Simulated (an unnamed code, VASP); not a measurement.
One calculation of TiSi, two programs

File INCAR:

```
ALGO = Normal
EDIFF = 1E-6
ENCUT = 500
GGA = CA
GGA_COMPAT = False
ISIF = 2
ISMEAR = -1
LASPH = True
LCHARG = False
LREAL = False
LWAVE = False
NBANDS = 15
NELM = 120
PREC = Accurate
SIGMA = 0.1
```

File KPOINTS:

```
k-points
0
Gamma
  4 5 5
```

POSCAR

```
TiSi
1.0
    3.7989490000      0.0000000000      0.0000000000
    0.0000000000      1.8066970000      2.1394810000
    0.0000000000     -1.8066970000      2.1394810000
Ti Si
1 1
Direct
    0.0049411253      0.0182210767      0.0306204392
    0.5047627350      0.5420027668      0.5544851464
```

Input for the unnamed code:

```yaml
crystal:
  lattice:
    - [3.798949, 0.0, 0.0]
    - [0.0, 1.806697, 2.139481]
    - [0.0, -1.806697, 2.139481]
  atoms:
    - { symbol: Ti, position: [0.00494112526580973, 0.01822107673724334, 0.030620439226367587] }
    - { symbol: Si, position: [0.5047627349571407, 0.5420027668275014, 0.5544851463975992] }
kpoints:
  mp_grid:
    grid: [4, 5, 5]
hamiltonian:
  xc: lda
scf:
  max_iter: 60
  algorithm: density_mixing
  n_extra_bands: 2
  occupations:
    method: fermi_dirac
    width: 0.1
output:
  forces: true
```

Alike in both runs: task single point; functional LDA; k mesh 4 × 5 × 5; occupations fermi-dirac, width 0.1 eV; no spin polarisation.

|  | VASP | unnamed code |
| --- | --- | --- |
| version | VASP 6.6.1 | unnamed code |
| potentials or method | VASP PAW LDA potentials, release 64 (Ti_sv, Si) | plane waves, PAW |
| plane-wave cutoff (eV) | 500 | 420 |
| valence electrons in the cell | 16 | 16 |

```tsv
	VASP	unnamed code	unnamed code less VASP
gap on the k mesh at the Fermi level (eV)	none	none	-
rms of the force components (eV/Å)	0.034	0.033	-0.0004
```

LDA's correlation is that of Perdew and Zunger in VASP and of Perdew and Wang (1992) in the unnamed code. Atom by atom the forces differ by 0.000 eV/Å (rms over components). A gap of «none» marks a metal or a gap that the smearing closes.

The k mesh is coarse, so the values compare programs but aren't converged.
